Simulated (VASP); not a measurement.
Wanted: the native input for a VASP 6.6.1 run.

* Task: single point
* Functional: LDA
* Potentials or basis: VASP PAW LDA potentials, release 64 (Si)
* Cutoff: 500 eV
* k mesh: 10 × 10 × 4
* Occupations: gaussian, width 0.05 eV
* Spin: no spin polarisation
* Dipole correction: no
* Further INCAR settings: ALGO = Normal; EDIFF = 1e-06; NBANDS = 26

The structure of Si lies in POSCAR:

```
Si
1.0
    0.0000000000      0.0000000000      3.8608359371
    3.3455832253     -3.3455832253     -1.9304179686
    6.6911664507      6.6911664507      0.0000000000
Si
8
Direct
   -0.0540815521      0.0000000000      0.1786105076
    0.4459184479      0.0000000000      0.6786105076
    0.4459184479      0.0000000000      0.3213894924
   -0.0540815521      0.0000000000      0.8213894924
    0.8754710445      0.6427789847      0.0000000000
    0.3754710445      0.6427789847      0.5000000000
    0.2326920598      0.3572210153      0.0000000000
    0.7326920598      0.3572210153      0.5000000000
```

One way to write it, as run:

INCAR

```
ALGO = Normal ; EDIFF = 1E-6
ENCUT = 500 ; GGA = CA
GGA_COMPAT = F ; ISIF = 2
ISMEAR = 0 ; LASPH = T
LCHARG = T ; LELF = T
LREAL = F ; LVHAR = T
LWAVE = F ; NBANDS = 26
NELM = 120 ; PREC = Accurate
SIGMA = 0.05
```

KPOINTS

```
k-points
0
Gamma
  10 10 4
```

Potentials or basis: VASP PAW LDA potentials, release 64 (Si).

The run is started by

```bash
$ cat potpaw_LDA.64/Si/POTCAR > POTCAR
$ mpirun -np 1 vasp_std > vasp.out
```

Results of the run:

```json
{"Pressure": "-4.3 GPa", "Largest force": "0.626 eV/Å", "Band gap on the k mesh": "zero (bands 16 and 17 overlap by 0.06 eV)"}
```

Caveat: the cell stands under tension; semilocal functionals underestimate gaps, and a narrow one can read as zero.

Run time: 8.8 min on 1 thread of Oxide Virtual Turin-like Processor (shared host), peak memory 0.35 GiB.
